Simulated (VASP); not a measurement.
# VN2 (I4/mcm) in VASP: notebook

Runs on VN2. Level: PBEsol. Tasks: relaxation of shape and atoms at fixed volume.

All numbers are computed with VASP 6.6.1; they aren't measurements. Logs are shortened: lines on timing, memory, paths and dates and some standing lists are left out, and cuts for length are marked.

**1. The cell of the first run**

It takes space group I4/mcm (No. 140, tetragonal). The conventional cell has a = 4.135 Å, b = 4.135 Å, c = 4.744 Å, α = 90.00°, β = 90.00°, γ = 90.00°. V (site symmetry 422) has 8 N at 2.04 Å and 2 V at 2.37 Å within 2.7 Å. N (site symmetry m2m) has 1 N at 1.35 Å within 1.8 Å.

**2. Relaxation of shape and atoms at fixed volume, PBEsol (6.76 Å³/atom)**

File INCAR:

```
  PREC = Accurate
  ENCUT = 600
  EDIFF = 1E-6
  ISMEAR = 0
  SIGMA = 0.1
  LREAL = False
  LASPH = True
  NELM = 80
  ALGO = Normal
  ISIF = 4
  LWAVE = False
  LCHARG = False
  GGA = PS
  IBRION = 2
  NSW = 50
  EDIFFG = -0.01
```

File KPOINTS:

```
Automatic mesh
0
Gamma
  12 12 12
```

File POSCAR:

```
VN2
1.0
   -2.0676420778      2.0676420778      2.3718253418
    2.0676420778     -2.0676420778      2.3718253418
    2.0676420778      2.0676420778     -2.3718253418
V N
2 4
Direct
    0.2500000000      0.2500000000      0.0000000000
    0.7500000000      0.7500000000      0.0000000000
    0.1155839039      0.6155839039      0.7311678077
    0.6155839039      0.8844160961      0.5000000000
    0.8844160961      0.3844160961      0.2688321923
    0.3844160961      0.1155839039      0.5000000000
```

Potentials or basis: VASP PAW PBE potentials, release 64 (V_sv, N).

On the command line:

```sh
cat potpaw_PBE.64/V_sv/POTCAR potpaw_PBE.64/N/POTCAR > POTCAR
mpirun -np 1 vasp_std > vasp.out
```

OUTCAR:

```text
PREC = Accurate
   ENCUT = 600
   EDIFF = 1E-6
   ISMEAR = 0
   LREAL = False
   LASPH = True
   NELM = 80
   ISIF = 4
   GGA = PS
   IBRION = 2
   NSW = 50
   EDIFFG = -0.01

 ion  position               nearest neighbor table
   1  0.250  0.250  0.000-   5 2.04   3 2.04   6 2.04   6 2.04   4 2.04   4 2.04   3 2.04   5 2.04
                             2 2.37   2 2.37
   2  0.750  0.750  0.000-   5 2.04   3 2.04   4 2.04   4 2.04   6 2.04   6 2.04   5 2.04   3 2.04
                             1 2.37   1 2.37
   3  0.116  0.616  0.731-   5 1.35   1 2.04   2 2.04   2 2.04   1 2.04
   4  0.616  0.884  0.500-   6 1.35   2 2.04   1 2.04   2 2.04   1 2.04
   5  0.884  0.384  0.269-   3 1.35   2 2.04   1 2.04   2 2.04   1 2.04
   6  0.384  0.116  0.500-   4 1.35   1 2.04   2 2.04   1 2.04   2 2.04

  LATTYP: Found a body centered tetragonal cell.
 ALAT       =     4.1352841556
 C/A-ratio  =     1.1471160155

  Lattice vectors:

 A1 = (  -2.0676420778,   2.0676420778,   2.3718253418)
 A2 = (   2.0676420778,  -2.0676420778,   2.3718253418)
 A3 = (   2.0676420778,   2.0676420778,  -2.3718253418)

Analysis of symmetry for initial positions (statically):
=====================================================================
 Subroutine PRICEL returns:
 Original cell was already a primitive cell.

 Routine SETGRP: Setting up the symmetry group for a
 body centered tetragonal supercell.

 Subroutine GETGRP returns: Found 16 space group operations
 (whereof  8 operations were pure point group operations)
 out of a pool of 16 trial point group operations.

The static configuration has the point symmetry C_4h.
 The point group associated with its full space group is D_4h.

Analysis of symmetry for dynamics (positions and initial velocities):
=====================================================================
 Subroutine PRICEL returns:
 Original cell was already a primitive cell.

 Routine SETGRP: Setting up the symmetry group for a
 body centered tetragonal supercell.

 Subroutine GETGRP returns: Found 16 space group operations
 (whereof  8 operations were pure point group operations)
 out of a pool of 16 trial point group operations.

The dynamic configuration has the point symmetry C_4h.
 The point group associated with its full space group is D_4h.

 Subroutine INISYM returns: Found 16 space group operations
 (whereof  8 operations are pure point group operations),
 and found     1 'primitive' translations
[... 103 lines left out ...]
   EDIFF  = 0.1E-05   stopping-criterion for ELM
   LREAL  =      F    real-space projection
   EDIFFG = -.1E-01   stopping-criterion for IOM
   NSW    =     50    number of steps for IOM
   IBRION =      2    ionic relax: 0-MD 1-quasi-New 2-CG
   NFREE  =      1    steps in history (QN), initial steepest desc. (CG)
   ISIF   =      4    stress and relaxation
   ISYM   =      2    0-nonsym 1-usesym 2-fastsym
   POTIM  = 0.5000    time-step for ionic-motion
   TEBEG  =    0.0;   TEEND  =   0.0 temperature during run
   PSTRESS=    0.0 pullay stress
   NELECT =      46.0000    total number of electrons
   NUPDOWN=      -1.0000    fix difference up-down
   EMIN   =  10.00;   EMAX   =-10.00  energy-range for DOS
   EFERMI =   0.00;   METHOD = LEGACY
   ISMEAR =     0;   SIGMA  =   0.10  broadening in eV -4-tet -1-fermi 0-gaus
   EFERMI_NEDOS =   21; number of points for ismear=-14 and -15
   IALGO  =     38    algorithm
   IMIX   =      4    mixing-type and parameters
     AMIX     =   0.40;   BMIX     =  1.00
     AMIX_MAG =   1.60;   BMIX_MAG =  1.00
  volume/ion in A,a.u.               =       6.76        45.62
  Fermi-wavevector in a.u.,A,eV,Ry     =   1.707247  3.226229 39.656786  2.914692
  Thomas-Fermi vector in A             =   2.786134
   LORBIT       =      0    0 simple, 1 ext, 2 COOP (PROOUT), +10 PAW based schemes
   GGA     = PS    functional components
   LHFCALC =     F    Hartree Fock is set to
   AEXX    =    0.0000 exact exchange contribution
   IVDW    =     0    specifies the selected vdW correction
   LEPSILON=     F    determine dielectric tensor
   LRPA    =     F    only Hartree local field effects (RPA)
 conjugate gradient relaxation of ions
 non-spin polarized calculation
 Gauss-broadening in eV      SIGMA  =   0.10
  energy-cutoff  :      600.00
  volume of cell :       40.56
 maximum number of plane-waves:      1389
   NGX = 15   NGY = 15   NGZ = 15

--------------------------------------- Ionic step        1  -------------------------------------------

 number of electron      46.0000006 magnetization

 Free energy of the ion-electron system (eV)
  ---------------------------------------------------
  ext. energy  EPLUGINS =         0.00000000
  ---------------------------------------------------
  free energy    TOTEN  =       -56.50649766 eV

  energy without entropy =      -56.49704784  energy(sigma->0) =      -56.50177275

------------------------ aborting loop because EDIFF is reached ----------------------------------------

  FORCE on cell =-STRESS in cart. coord.  units (eV):
  Direction    XX          YY          ZZ          XY          YZ          ZX
  --------------------------------------------------------------------------------------
  -------------------------------------------------------------------------------------
  Total       10.6697343     10.6697343     10.1366747      0.0000000     -0.0000000      0.0000000
  in kB      421.4739807    421.4739807    400.4171500      0.0000000     -0.0000000      0.0000000
  external PRESSURE =     414.4550371 kB  Pullay stress =       0.0000000 kB
[... 147 lines left out ...]
--------------------------------------- Ionic step        5  -------------------------------------------

 number of electron      46.0000006 magnetization

 Free energy of the ion-electron system (eV)
  ---------------------------------------------------
  ext. energy  EPLUGINS =         0.00000000
  ---------------------------------------------------
  free energy    TOTEN  =       -56.50995984 eV

  energy without entropy =      -56.50052141  energy(sigma->0) =      -56.50524062

 E-fermi :  13.5299     XC(G=0): -14.6463

 val. band max:       13.5292342183   @ k =   0.5000   0.5000   0.5000
 cond. band min:      13.5310893039   @ k =   0.3333   0.1667   0.1667
 fundamental gap:      0.0018550856
 Fermi energy:        13.5298825166

 k-point     1 :       0.0000    0.0000    0.0000
  band No.  band energies     occupation
      1     -51.9165      2.00000
      2     -51.6271      2.00000
      3     -26.3851      2.00000
      4     -25.8838      2.00000
      5     -25.8838      2.00000
      6     -25.8814      2.00000
[... 709 lines left out ...]
     26      14.7261      0.00000
     27      15.4038      0.00000

 [... further k-points ...]
[... 5 lines left out ...]
  --------------------------------------------------------------------------------------
  -------------------------------------------------------------------------------------
  Total       10.3512433     10.3512433     10.3463396      0.0000000      0.0000000      0.0000000
  in kB      408.8930035    408.8930035    408.6992970      0.0000000      0.0000000      0.0000000
  external PRESSURE =     408.8284347 kB  Pullay stress =       0.0000000 kB
[... 21 lines left out ...]
  FREE ENERGIE OF THE ION-ELECTRON SYSTEM (eV)
  ---------------------------------------------------
  free  energy   TOTEN  =       -56.5099598392 eV

  energy  without entropy=      -56.5005214107  energy(sigma->0) =      -56.50524062

 reached required accuracy - stopping structural energy minimisation
```

CONTCAR:

```text
VN2
   1.00000000000000
    -2.0691876606327528    2.0691876606327528    2.3682833881210148
     2.0691876606327528   -2.0691876606327528    2.3682833881210148
     2.0691876606327528    2.0691876606327528   -2.3682833881210148
  V               N
     2     4
Direct
     0.2500000000000000    0.2500000000000000    0.0000000000000000
     0.7500000000000000    0.7500000000000000    0.0000000000000000
     0.1163816875787855    0.6163816875787855    0.7327633750575623
     0.6163816875787855    0.8836183124212145    0.5000000000000000
     0.8836183124212145    0.3836183124212144    0.2672366249424378
     0.3836183124212144    0.1163816875787855    0.5000000000000000

  0.00000000E+00  0.00000000E+00  0.00000000E+00
  0.00000000E+00  0.00000000E+00  0.00000000E+00
  0.00000000E+00  0.00000000E+00  0.00000000E+00
  0.00000000E+00  0.00000000E+00  0.00000000E+00
  0.00000000E+00  0.00000000E+00  0.00000000E+00
  0.00000000E+00  0.00000000E+00  0.00000000E+00
```

It took 5 min on 1 thread of Intel Xeon 6975P-C (Granite Rapids), shared host; peak memory 0.3 GiB.

Results:

```yaml
Free_energy: -56.5100 eV
Energy_gained_by_relaxing: 0.6 meV/atom
Ionic_steps: 5
Pressure_after_relaxing: 40.9 GPa
Largest_force_after_relaxing: 0.005 eV/Å
Band_gap_on_the_k_mesh: zero (bands 23 and 24 overlap by 0.47 eV)
```

Forces on the atoms (eV/Å):
```
V    0.000  0.000  0.000
V    0.000  0.000  0.000
N    0.003  0.003  0.000
N   -0.003  0.003  0.000
N   -0.003 -0.003  0.000
N    0.003 -0.003  0.000
```

The path:
```csv
step,energy change (eV),largest force (eV/Å),pressure (GPa),volume (Å³)
1,0.0000,0.3259,41.45,40.56
2,0.0120,0.6689,39.82,40.56
3,-0.0034,0.0079,40.88,40.56
4,-0.0034,0.0015,40.93,40.56
5,-0.0035,0.0046,40.88,40.56
```

Final structure:
```
V N
1.0
    -2.06919    2.06919    2.36828
     2.06919   -2.06919    2.36828
     2.06919    2.06919   -2.36828
V N
2 4
Direct
  0.25000 0.25000 0.00000
  0.75000 0.75000 0.00000
  0.11638 0.61638 0.73276
  0.61638 0.88362 0.50000
  0.88362 0.38362 0.26724
  0.38362 0.11638 0.50000
```

Caveat: the PAW data sets were made with another functional, which shifts forces and pressure a little; the run has no spin polarisation. With open d or f shells a metallic result of PBEsol can be an artefact of self-interaction; +U or a hybrid may open a gap.

**3. Relaxation of shape and atoms at fixed volume, PBEsol (6.98 Å³/atom)**

This run uses another cell than the first one, of 6.98 Å³/atom.

File INCAR:

```
SYSTEM = VN2
PREC = Accurate
ENCUT = 600
EDIFF = 1E-7
ISMEAR = 0
SIGMA = 0.1
LREAL = .False.
LASPH = .True.
NELM = 80
ALGO = Normal
ISIF = 4
LWAVE = .False.
LCHARG = .False.
GGA = PS
IBRION = 2
NSW = 50
EDIFFG = -0.01
```

File KPOINTS:

```
Automatic mesh
0
Gamma
  12 12 12
  0 0 0
```

File POSCAR:

```
VN2
1.0
   -2.0885224180      2.0885224180      2.4012733841
    2.0885224180     -2.0885224180      2.4012733841
    2.0885224180      2.0885224180     -2.4012733841
V N
2 4
Direct
    0.2500000000      0.2500000000      0.0000000000
    0.7500000000      0.7500000000      0.0000000000
    0.1149555600      0.6149555600      0.7299111201
    0.6149555600      0.8850444400      0.5000000000
    0.8850444400      0.3850444400      0.2700888799
    0.3850444400      0.1149555600      0.5000000000
```

Potentials or basis: VASP PAW PBE potentials, release 64 (V_sv, N).

On the command line:

```sh
cat potpaw_PBE.64/V_sv/POTCAR potpaw_PBE.64/N/POTCAR > POTCAR
mpirun -np 1 vasp_std > vasp.out
```

Run time: 5.2 min. Hardware: 1 thread of Intel Xeon 6975P-C (Granite Rapids), shared host; peak memory 0.31 GiB.

It converged, with:

| Property | Result |
| --- | --- |
| Free energy | -56.7879 eV |
| Energy gained by relaxing | 0.6 meV/atom |
| Ionic steps | 5 |
| Pressure after relaxing | 25.1 GPa |
| Largest force after relaxing | 0.005 eV/Å |
| Band gap on the k mesh | zero (bands 23 and 24 overlap by 0.45 eV) |

Forces on the atoms (eV/Å):
```
V    0.000  0.000  0.000
V    0.000  0.000  0.000
N    0.004  0.004  0.000
N   -0.004  0.004  0.000
N   -0.004 -0.004  0.000
N    0.004 -0.004  0.000
```

Step by step:
| step | energy change (eV) | largest force (eV/Å) | pressure (GPa) | volume (Å³) |
| --- | --- | --- | --- | --- |
| 1 | 0.0000 | 0.3278 | 25.72 | 41.90 |
| 2 | 0.0097 | 0.6014 | 24.04 | 41.90 |
| 3 | -0.0038 | 0.0084 | 25.06 | 41.90 |
| 4 | -0.0038 | 0.0021 | 25.08 | 41.90 |
| 5 | -0.0038 | 0.0050 | 25.06 | 41.90 |

Final structure:
```
V N
1.0
    -2.09031    2.09031    2.39717
     2.09031   -2.09031    2.39717
     2.09031    2.09031   -2.39717
V N
2 4
Direct
  0.25000 0.25000 0.00000
  0.75000 0.75000 0.00000
  0.11581 0.61581 0.73162
  0.61581 0.88419 0.50000
  0.88419 0.38419 0.26838
  0.38419 0.11581 0.50000
```

Levels at points of the mesh, in eV from the Fermi level:
| k point | band 19 | band 20 | band 21 | band 22 | band 23 | band 24 | band 25 | band 26 | band 27 |
| --- | --- | --- | --- | --- | --- | --- | --- | --- | --- |
| (0.00, 0.00, 0.00) | -3.53 | -3.39 | -3.11 | -2.98 | -2.98 | 0.86 | 1.02 | 1.02 | 1.68 |
| (0.50, 0.00, 0.00) | -3.83 | -3.83 | -3.65 | -3.65 | 0.17 | 0.17 | 0.86 | 0.86 | 1.26 |
| (0.50, 0.50, 0.00) | -5.66 | -5.00 | -3.22 | -3.00 | -1.60 | 0.03 | 0.92 | 1.25 | 2.22 |
| (0.50, 0.50, 0.50) | -5.23 | -2.42 | -2.42 | -0.42 | -0.30 | -0.08 | -0.02 | 0.01 | 2.07 |

Caveat: the PAW data sets were made with another functional, which shifts forces and pressure a little; the run has no spin polarisation. With open d or f shells a metallic result of PBEsol can be an artefact of self-interaction; +U or a hybrid may open a gap.

(Continued in part 2 of 2.)
